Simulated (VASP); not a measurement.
A run of VASP 6.6.1:

File INCAR:

```
PREC = Accurate
ENCUT = 600
EDIFF = 1E-6
ISMEAR = 0
SIGMA = 0.2
LREAL = F
LASPH = T
NELM = 120
ALGO = Normal
ISIF = 2
LWAVE = F
LCHARG = T
GGA = PE
LELF = T
LVHAR = T
NBANDS = 18
GGA_COMPAT = F
```

The input KPOINTS:

```
regular mesh
0
Gamma
  5 8 5
```

File POSCAR:

```
BiO
1.0
    3.3953636522      0.0000000000      0.0856223450
    0.0000000000      3.3544859350      0.0000000000
   -0.1142886191      0.0000000000      4.2816728406
Bi O
1 1
Direct
    0.0000000000      0.0000000000      0.0000000000
    0.0000000000      0.0000000000      0.5000000000
```

Potentials or basis: VASP PAW PBE potentials, release 64 (Bi_d, O).

Launch:

```sh
$ cat potpaw_PBE.64/Bi_d/POTCAR potpaw_PBE.64/O/POTCAR > POTCAR
$ mpirun -np 1 vasp_std > vasp.out
```

Hardware: 1 thread of Intel Xeon 6975P-C, with other jobs on the host.

**Question.** How long does it take, and how much memory?

**Answer.** Run time: 50 s on 1 thread of Intel Xeon 6975P-C, on a shared host, peak memory 0.22 GiB. Counts: scf iterations 15, k points 65.
